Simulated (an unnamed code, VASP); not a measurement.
## One calculation of CsBr, two programs

```
Cs Br
1.0
     5.08143    0.00000    0.00000
    -2.54071    4.40065    0.00000
     0.00000    0.00000   12.45306
Cs Br
3 3
Direct
  0.00000 0.00000 0.00000
  0.33333 0.66667 0.33333
  0.66667 0.33333 0.66667
  0.66667 0.33333 0.16667
  0.00000 0.00000 0.50000
  0.33333 0.66667 0.83333
```

Alike in both runs: functional PBEsol; k mesh 6 × 6 × 2; occupations gaussian, width 0.02 eV; no spin polarisation.

The unnamed code relaxed the structure, and its values are those at the end. VASP's run is a single point on that final structure, the one shown.

```csv
,VASP,unnamed code
version,VASP 6.6.1,unnamed code
potentials or method,"VASP PAW PBE potentials, release 64 (Cs_sv, Br), cutoff 520 eV","scalar-relativistic, plane waves, PAW"
valence electrons in the cell,48,48
```

|  | VASP | unnamed code | unnamed code less VASP |
| --- | --- | --- | --- |
| gap on the k mesh at the Fermi level (eV) | 4.33 | 4.34 | +0.012 |
| least direct gap on the mesh (eV) | 4.33 | 4.34 | +0.012 |
| pressure (GPa) | 0.1 | 0.0 | -0.04 |

VASP's potentials were made for PBE, not for PBEsol. The functional is the same, so the differences come from potentials, cutoffs and numerics.

Spin-orbit coupling is off throughout.

Time and hardware:

- unnamed code: 9.1 s of wall time on 1 thread of an Intel Xeon 6975P-C (Granite Rapids), started by `dft run input.yaml --threads 1 --pin off --max-ram 2560MiB --backend cpu --events-out ev --progress --plain --runs-dir out`.

Each time is that of a single run on a host shared with other jobs, which can slow it. The unnamed code's time covers its whole relaxation, of 2 steps. The unnamed code was a development build.
